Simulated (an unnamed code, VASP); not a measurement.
Two plane-wave programs on Ta

```
Ta
1.0
     0.00000    2.01395    2.01395
     2.01395    0.00000    2.01395
     2.01395    2.01395    0.00000
Ta
1
Direct
  0.00000 0.00000 0.00000
```

Alike in both runs: task single point; functional LDA; k mesh 15 × 15 × 15; occupations fermi-dirac, width 0.1 eV; no spin polarisation.

```csv
,VASP,unnamed code
version,VASP 6.6.1,unnamed code
potentials or method,"VASP PAW LDA potentials, release 64 (Ta_pv), cutoff 520 eV","plane waves (420 eV) with PAW, scalar-relativistic"
valence electrons in the cell,11,13
```

The unnamed code gave:

* pressure (GPa): 20.6

Problem. What did VASP give for the same quantities?

Solution. Pressure (GPa): 21.6.

LDA's correlation is that of Perdew and Zunger in VASP and of Perdew and Wang (1992) in the unnamed code. VASP's potentials hold 11 valence electrons a cell and the unnamed code's 13, so a difference there can come from the potentials and not from the codes.

Spin-orbit coupling is off throughout.

How long it took:

- unnamed code: 0.6 s of wall time on 2 threads of an Arm Neoverse V2, started by `dft run input.yaml --threads 2 --pin off --max-ram 5120MiB --backend cpu --events-out ev --progress --plain --runs-dir out`.

Each run was timed once on a host shared with other jobs, which can slow it. A time includes anything else that the run computed. The unnamed code was a development build.
